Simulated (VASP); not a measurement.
A run of VASP 6.6.1 is set up as follows.

File POSCAR:

```
NaPH2
1.0
    5.1104630900     -0.0362325600      0.0594393100
   -0.0474888900      6.9155066700      0.0209805100
    0.0572766200      0.0154248300      4.9855481900
Na H P
4 8 4
Direct
    0.5671990000      0.8696440000      0.0120640000
    0.4430010000      0.1237930000      0.5189440000
    0.9195340000      0.3713170000      0.5040090000
    0.0794200000      0.6320930000      0.0140190000
    0.3817970000      0.1605180000      0.0886890000
    0.6107820000      0.8391340000      0.5794360000
    0.1098270000      0.6631360000      0.5788120000
    0.8915810000      0.3370980000      0.0951600000
    0.9571120000      0.9157800000      0.1601480000
    0.0499460000      0.0898260000      0.6575180000
    0.5441690000      0.4180150000      0.6630590000
    0.4668010000      0.5908390000      0.1544090000
    0.0574190000      0.1282630000      0.9988090000
    0.9326910000      0.8686880000      0.5072410000
    0.4343340000      0.6352580000      0.5011270000
    0.5626860000      0.3810170000      0.9912230000
```

Contents of INCAR.step1:

```
SYSTEM = NaPH2
PREC = Accurate
ENCUT = 520
ISMEAR = -1
SIGMA = 0.1
LREAL = Auto
LASPH = .True.
NELM = 100
NBANDS = 42
GGA = PE
ALGO = Normal
EDIFF = 1E-4
LWAVE = .True.
LCHARG = .False.
```

File INCAR.step2:

```
SYSTEM = NaPH2
PREC = Accurate
ENCUT = 520
EDIFF = 1E-6
ISMEAR = -1
SIGMA = 0.1
LREAL = Auto
LASPH = .True.
NELM = 100
ALGO = Normal
ISIF = 2
LWAVE = .False.
LCHARG = .True.
METAGGA = R2SCAN
LMIXTAU = .True.
LELF = .True.
LVHAR = .True.
NBANDS = 42
ISTART = 1
```

Contents of KPOINTS:

```
Automatic mesh
0
Gamma
  4 3 4
  0.5 0.5 0.5
```

Potentials or basis: VASP PAW PBE potentials, release 64 (Na_pv, H, P).

Launch:

```sh
$ cat potpaw_PBE.64/Na_pv/POTCAR potpaw_PBE.64/H/POTCAR potpaw_PBE.64/P/POTCAR > POTCAR
$ cp INCAR.step1 INCAR
$ mpirun -np 1 vasp_std > vasp.out
$ cp INCAR.step2 INCAR
$ mpirun -np 1 vasp_std > vasp.out
```

**Question.** Predict the largest force.

**Answer.** 1.080 eV/Å.

**Question.** Estimate the band gap on the k mesh.

**Answer.** 0.79 eV (least direct gap 1.10 eV).

**Question.** Predict the pressure.

**Answer.** 6.4 GPa.

Stress tensor (GPa, compression positive):
```
 7.93  0.40 -0.12
 0.40  5.60 -0.59
-0.12 -0.59  5.63
```

Caveat: the cell stands under pressure; semilocal functionals underestimate gaps, and a narrow one can read as zero; the PAW data sets were made with another functional, which shifts forces and pressure a little; a shifted mesh leaves out Γ, where band edges can lie. A k mesh can miss the band edges.

Time and hardware: the r2SCAN single point behind this (16 atoms in its input) needed 6.9 min (wall time) on one MPI rank of Intel Xeon Platinum 8488C (Sapphire Rapids). The host was shared with other jobs.
